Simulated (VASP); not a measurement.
# SiBN (P-6m2) in VASP: a series of runs

The runs below take SiBN through relaxation of cell and atoms, single point, with PBE.

Program: VASP 6.6.1. These are calculated values, not measurements. Logs are shortened: lines on timing, memory, paths and dates and some standing lists are left out, and cuts for length are marked.

## 1. The cell of the first run

The structure is hexagonal, space group P-6m2 (No. 187). The conventional cell has a = 3.349 Å, b = 3.349 Å, c = 3.099 Å, α = 90.00°, β = 90.00°, γ = 120.00°. Within 2.6 Å of Si (site symmetry -6m2) lie 3 B at 1.93 Å and 6 N at 2.48 Å. B (site symmetry -6m2) has 3 Si at 1.93 Å and 6 N at 2.48 Å within 2.6 Å. N (site symmetry -6m2) has 6 Si at 2.48 Å and 6 B at 2.48 Å and 8 N at 3.10 to 3.35 Å within 3.4 Å.

The cell was generated, and may not be a known phase.

## 2. Relaxation of cell and atoms, PBE

INCAR

```
SYSTEM = SiBN
PREC = Accurate ; ENCUT = 600
EDIFF = 1E-7 ; ISMEAR = 0
SIGMA = 0.1 ; LREAL = .FALSE.
LASPH = .TRUE. ; NELM = 120
ALGO = Normal ; ISIF = 3
LWAVE = .FALSE. ; LCHARG = .FALSE.
GGA = PE ; IBRION = 2
NSW = 90 ; EDIFFG = -0.04
GGA_COMPAT = .FALSE. ; NELMIN = 4
```

KPOINTS

```
regular mesh
0
G
  6 6 6
  0 0 0
```

POSCAR

```
SiBN
1.0
    3.3491327300      0.0000000000      0.0000000000
   -1.6745663600      2.9004340200      0.0000000000
    0.0000000000      0.0000000000      3.0992424000
Si B N
1 1 1
Direct
    0.6666666700      0.3333333300      0.5000000000
    0.3333333300      0.6666666700      0.5000000000
    0.0000000000      0.0000000000      0.0000000000
```

Potentials or basis: VASP PAW PBE potentials, release 64 (Si, B, N).

On the command line:

```
> cat potpaw_PBE.64/Si/POTCAR potpaw_PBE.64/B/POTCAR potpaw_PBE.64/N/POTCAR > POTCAR
> mpirun -np 1 vasp_std > vasp.out
```

OUTCAR:

```text
SYSTEM = SiBN
   PREC = Accurate
   ENCUT = 600
   EDIFF = 1E-7
   ISMEAR = 0
   LREAL = .FALSE.
   LASPH = .TRUE.
   NELM = 120
   ISIF = 3
   GGA = PE
   IBRION = 2
   NSW = 90
   EDIFFG = -0.04
   NELMIN = 4

 ion  position               nearest neighbor table
   1  0.667  0.333  0.500-   2 1.93   2 1.93   2 1.93
   2  0.333  0.667  0.500-   1 1.93   1 1.93   1 1.93
   3  0.000  0.000  0.000-

  LATTYP: Found a hexagonal cell.
 ALAT       =     3.3491327300
 C/A-ratio  =     0.9253865552

  Lattice vectors:

 A1 = (   3.3491327300,   0.0000000000,   0.0000000000)
 A2 = (  -1.6745663600,   2.9004340200,   0.0000000000)
 A3 = (   0.0000000000,   0.0000000000,   3.0992424000)

Analysis of symmetry for initial positions (statically):
=====================================================================
 Subroutine PRICEL returns:
 Original cell was already a primitive cell.

 Routine SETGRP: Setting up the symmetry group for a
 hexagonal supercell.

 Subroutine GETGRP returns: Found 12 space group operations
 (whereof 12 operations were pure point group operations)
 out of a pool of 24 trial point group operations.

The static configuration has the point symmetry D_3h.

Analysis of symmetry for dynamics (positions and initial velocities):
=====================================================================
 Subroutine PRICEL returns:
 Original cell was already a primitive cell.

 Routine SETGRP: Setting up the symmetry group for a
 hexagonal supercell.

 Subroutine GETGRP returns: Found 12 space group operations
 (whereof 12 operations were pure point group operations)
 out of a pool of 24 trial point group operations.

The dynamic configuration has the point symmetry D_3h.

 Subroutine INISYM returns: Found 12 space group operations
 (whereof 12 operations are pure point group operations),
 and found     1 'primitive' translations

----------------------------------------------------------------------------------------

                                     Primitive cell

  volume of cell :      30.1059

  direct lattice vectors                    reciprocal lattice vectors
     3.349132730  0.000000000  0.000000000     0.298584762  0.172387993  0.000000000
    -1.674566360  2.900434020  0.000000000     0.000000000  0.344775986  0.000000000
     0.000000000  0.000000000  3.099242400     0.000000000  0.000000000  0.322659499

  length of vectors
     3.349132730  3.349132723  3.099242400     0.344775986  0.344775986  0.322659499

  position of ions in fractional coordinates (direct lattice)
     0.666666670  0.333333330  0.500000000
     0.333333330  0.666666670  0.500000000
     0.000000000  0.000000000  0.000000000

  ion indices of the primitive-cell ions
   primitive index   ion index
                 1           1
                 2           2
                 3           3

----------------------------------------------------------------------------------------

 KPOINTS: regular mesh

Automatic generation of k-mesh.
 Grid dimensions read from file:
 generate k-points for:    6    6    6

 Generating k-lattice:

  Cartesian coordinates                     Fractional coordinates (reciprocal lattice)
     0.049764127  0.028731332  0.000000000     0.166666667  0.000000000  0.000000000
     0.000000000  0.057462664  0.000000000     0.000000000  0.166666667  0.000000000
     0.000000000  0.000000000  0.053776583     0.000000000  0.000000000  0.166666667

  Length of vectors
     0.057462664  0.057462664  0.053776583

  Shift w.r.t. Gamma in fractional coordinates (k-lattice)
     0.000000000  0.000000000  0.000000000

 Subroutine IBZKPT returns following result:
 ===========================================

 Found     28 irreducible k-points:

 Following reciprocal coordinates:
            Coordinates               Weight
  0.000000  0.000000  0.000000      1.000000
  0.166667  0.000000  0.000000      6.000000
  0.333333  0.000000  0.000000      6.000000
  0.500000  0.000000  0.000000      3.000000
  0.166667  0.166667  0.000000      6.000000
  0.333333  0.166667  0.000000     12.000000
[... 16 lines left out ...]
  0.166667  0.000000  0.500000      6.000000
  0.333333  0.000000  0.500000      6.000000
 [... further k-points ...]
   k-points           NKPTS =     28   k-points in BZ     NKDIM =     28   number of bands    NBANDS=     10
   number of dos      NEDOS =    301   number of ions     NIONS =      3
   total plane-waves  NPLWV =  21952
   dimension x,y,z NGX =    28 NGY =   28 NGZ =   28
   dimension x,y,z NGXF=    56 NGYF=   56 NGZF=   56
   ions per type =               1   1   1
   NGX,Y,Z   is equivalent  to a cutoff of  13.90, 13.90, 15.02 a.u.
   NGXF,Y,Z  is equivalent  to a cutoff of  27.80, 27.80, 30.04 a.u.
 SYSTEM =  SiBN
   PREC   = accura    normal or accurate (medium, high low for compatibility)
   ISTART =      0    job   : 0-new  1-cont  2-samecut
   ICHARG =      2    charge: 1-file 2-atom 10-const
   ISPIN  =      1    spin polarized calculation?
   LNONCOLLINEAR =      F non collinear calculations
   LSORBIT =      F    spin-orbit coupling
   LASPH  =      T    aspherical Exc in radial PAW
   ENCUT  =  600.0 eV  44.10 Ry    6.64 a.u.   6.69  6.69  6.19*2*pi/ulx,y,z
   NELM   =    120;   NELMIN=  4; NELMDL= -5     # of ELM steps
   EDIFF  = 0.1E-06   stopping-criterion for ELM
   LREAL  =      F    real-space projection
   EDIFFG = -.4E-01   stopping-criterion for IOM
   NSW    =     90    number of steps for IOM
   IBRION =      2    ionic relax: 0-MD 1-quasi-New 2-CG
   NFREE  =      1    steps in history (QN), initial steepest desc. (CG)
   ISIF   =      3    stress and relaxation
   ISYM   =      2    0-nonsym 1-usesym 2-fastsym
   POTIM  = 0.5000    time-step for ionic-motion
   TEBEG  =    0.0;   TEEND  =   0.0 temperature during run
   PSTRESS=    0.0 pullay stress
   NELECT =      12.0000    total number of electrons
   NUPDOWN=      -1.0000    fix difference up-down
   EMIN   =  10.00;   EMAX   =-10.00  energy-range for DOS
   EFERMI =   0.00;   METHOD = LEGACY
   ISMEAR =     0;   SIGMA  =   0.10  broadening in eV -4-tet -1-fermi 0-gaus
   EFERMI_NEDOS =   21; number of points for ismear=-14 and -15
   IALGO  =     38    algorithm
   IMIX   =      4    mixing-type and parameters
     AMIX     =   0.40;   BMIX     =  1.00
     AMIX_MAG =   1.60;   BMIX_MAG =  1.00
  volume/ion in A,a.u.               =      10.04        67.72
  Fermi-wavevector in a.u.,A,eV,Ry     =   1.204809  2.276759 19.749744  1.451565
  Thomas-Fermi vector in A             =   2.340524
   LORBIT       =      0    0 simple, 1 ext, 2 COOP (PROOUT), +10 PAW based schemes
   GGA     = PE    functional components
   LHFCALC =     F    Hartree Fock is set to
   AEXX    =    0.0000 exact exchange contribution
   IVDW    =     0    specifies the selected vdW correction
   LEPSILON=     F    determine dielectric tensor
   LRPA    =     F    only Hartree local field effects (RPA)
 conjugate gradient relaxation of ions
 non-spin polarized calculation
 Gauss-broadening in eV      SIGMA  =   0.10
  energy-cutoff  :      600.00
  volume of cell :       30.11
 maximum number of plane-waves:      1044
 NGX is ok and might be reduce to    28
   NGX = 13   NGY = 13   NGZ = 13

--------------------------------------- Ionic step        1  -------------------------------------------

 number of electron      11.9999999 magnetization

 Free energy of the ion-electron system (eV)
  ---------------------------------------------------
  ext. energy  EPLUGINS =         0.00000000
  ---------------------------------------------------
  free energy    TOTEN  =       -15.39170388 eV

  energy without entropy =      -15.38138101  energy(sigma->0) =      -15.38654245

------------------------ aborting loop because EDIFF is reached ----------------------------------------

  FORCE on cell =-STRESS in cart. coord.  units (eV):
  Direction    XX          YY          ZZ          XY          YZ          ZX
  --------------------------------------------------------------------------------------
  -------------------------------------------------------------------------------------
  Total        1.1113277      1.1113277      0.8556872      0.0000000      0.0000000      0.0000000
  in kB       59.1427914     59.1427912     45.5380803      0.0000001      0.0000000      0.0000000
  external PRESSURE =      54.6078877 kB  Pullay stress =       0.0000000 kB
[... 96 lines left out ...]
  energy  without entropy=      -15.3964478936  energy(sigma->0) =      -15.40251661

--------------------------------------- Ionic step        4  -------------------------------------------

 number of electron      12.0000000 magnetization

 Free energy of the ion-electron system (eV)
  ---------------------------------------------------
  ext. energy  EPLUGINS =         0.00000000
  ---------------------------------------------------
  free energy    TOTEN  =       -15.41002751 eV

  energy without entropy =      -15.39852758  energy(sigma->0) =      -15.40427755

 E-fermi :   6.4836     XC(G=0): -11.2737

 val. band max:        6.4768435596   @ k =   0.3333   0.0000   0.5000
 cond. band min:       6.5049134342   @ k =   0.1667   0.0000   0.3333
 fundamental gap:      0.0280698746
 Fermi energy:         6.4836437142

 k-point     1 :       0.0000    0.0000    0.0000
  band No.  band energies     occupation
      1      -9.3215      2.00000
      2      -0.6096      2.00000
      3       3.4300      2.00000
      4       4.4205      2.00000
      5       4.4205      2.00000
      6       5.7622      2.00000
      7       5.7622      2.00000
      8      10.5127      0.00000
      9      11.0029      0.00000
     10      13.6211      0.00000
[... 287 lines left out ...]
 k-point    24 :       0.3333    0.0000    0.5000
  band No.  band energies     occupation
      1      -6.7441      2.00000
      2      -3.1783      2.00000
      3       1.4955      2.00000
      4       1.5990      2.00000
      5       4.8611      2.00000
      6       4.9147      2.00000
      7       6.4768      1.07661
      8       8.2798      0.00000
      9      11.0889      0.00000
     10      13.6654      0.00000

 [... further k-points ...]

------------------------ aborting loop because EDIFF is reached ----------------------------------------

  FORCE on cell =-STRESS in cart. coord.  units (eV):
  Direction    XX          YY          ZZ          XY          YZ          ZX
  --------------------------------------------------------------------------------------
  -------------------------------------------------------------------------------------
  Total       -0.0360436     -0.0360436      0.1019101     -0.0000000      0.0000000      0.0000000
  in kB       -1.8501251     -1.8501251      5.2310632     -0.0000000      0.0000000      0.0000000
  external PRESSURE =       0.5102710 kB  Pullay stress =       0.0000000 kB
[... 18 lines left out ...]
  FREE ENERGIE OF THE ION-ELECTRON SYSTEM (eV)
  ---------------------------------------------------
  free  energy   TOTEN  =       -15.4100275143 eV

  energy  without entropy=      -15.3985275822  energy(sigma->0) =      -15.40427755

 reached required accuracy - stopping structural energy minimisation
```

It took 40 s on 1 thread of Intel Xeon (Emerald Rapids), shared host; peak memory 0.16 GiB.

What came out:

- Free energy: -15.4100 eV
- Relaxed volume: 10.40 Å³/atom
- Relaxed cell: a = 3.385 Å, b = 3.385 Å, c = 3.145 Å, α = 90.00°, β = 90.00°, γ = 120.00°
- Space group after relaxing (to 0.1 Å): P-6m2 (No. 187)
- Energy gained by relaxing: 6.1 meV/atom
- Ionic steps: 4
- Pressure after relaxing: 0.1 GPa
- Band gap on the k mesh: zero (bands 6 and 7 overlap by 1.42 eV)

Stress tensor (GPa, compression positive):
```
-0.19  0.00  0.00
 0.00 -0.19  0.00
 0.00  0.00  0.52
```

The path:
```
step  energy change (eV)  largest force (eV/Å)  pressure (GPa)  volume (Å³)
   1              0.0000                0.0000            5.46        30.11
   2             -0.0129                0.0000           -2.25        31.62
   3             -0.0169                0.0000            0.14        31.11
   4             -0.0183                0.0000            0.05        31.21
```

Final structure:
```
Si B N
1.0
     3.38506    0.00000    0.00000
    -1.69253    2.93155    0.00000
     0.00000    0.00000    3.14539
Si B N
1 1 1
Direct
  0.66667 0.33333 0.50000
  0.33333 0.66667 0.50000
  0.00000 0.00000 0.00000
```

Levels at points of the mesh, in eV from the Fermi level:
| k point | band 4 | band 5 | band 6 | band 7 | band 8 | band 9 |
| --- | --- | --- | --- | --- | --- | --- |
| (0.00, 0.00, 0.00) | -2.06 | -2.06 | -0.72 | -0.72 | 4.03 | 4.52 |
| (0.50, 0.00, 0.00) | -4.50 | -1.36 | 0.70 | 1.97 | 2.55 | 3.72 |
| (0.00, 0.00, 0.50) | -1.00 | -0.81 | -0.23 | -0.23 | 0.82 | 5.67 |
| (0.50, 0.00, 0.50) | -5.64 | -1.94 | -1.74 | -0.20 | 1.47 | 5.22 |

Caveat: the k points lie up to 0.36 Å⁻¹ apart in the final cell, too coarse for converged energies and pressures of a metal.

## 3. Single point, PBE

INCAR

```
SYSTEM = SiBN
ALGO = Normal ; EDIFF = 1E-6
ENCUT = 600 ; GGA = PE
GGA_COMPAT = .False. ; ISIF = 2
ISMEAR = 0 ; LASPH = .True.
LCHARG = .False. ; LREAL = .False.
LWAVE = .False. ; NBANDS = 13
NELM = 120 ; PREC = Accurate
SIGMA = 0.1
```

KPOINTS

```
k-points
0
Gamma
  6 6 6
  0 0 0
```

POSCAR is that of step 2.

Potentials or basis: VASP PAW PBE potentials, release 64 (Si, B, N).

On the command line:

```
> cat potpaw_PBE.64/Si/POTCAR potpaw_PBE.64/B/POTCAR potpaw_PBE.64/N/POTCAR > POTCAR
> mpirun -np 1 vasp_std > vasp.out
```

It used 12 s of CPU time on 1 thread of Intel Xeon 8481C (shared host).

It converged, with:

```yaml
Free_energy: -15.3917 eV
Pressure: 5.5 GPa
Band_gap_on_the_k_mesh: zero (bands 6 and 7 overlap by 1.54 eV)
```

Stress tensor (GPa, compression positive):
```
5.91 0.00 0.00
0.00 5.91 0.00
0.00 0.00 4.55
```

Levels at points of the mesh, in eV from the Fermi level:
```tsv
k point	band 4	band 5	band 6	band 7	band 8	band 9
(0.00, 0.00, 0.00)	-2.22	-2.22	-0.76	-0.76	4.13	4.68
(0.50, 0.00, 0.00)	-4.70	-1.44	0.77	2.05	2.61	3.78
(0.00, 0.00, 0.50)	-1.09	-0.77	-0.24	-0.24	0.88	5.74
(0.50, 0.00, 0.50)	-5.91	-2.00	-1.87	-0.16	1.42	5.39
```

Caveat: the k points lie up to 0.36 Å⁻¹ apart, too coarse for converged energies and pressures of a metal.

The gap in the log of VASP goes by the Fermi energy; the results here count the filled bands.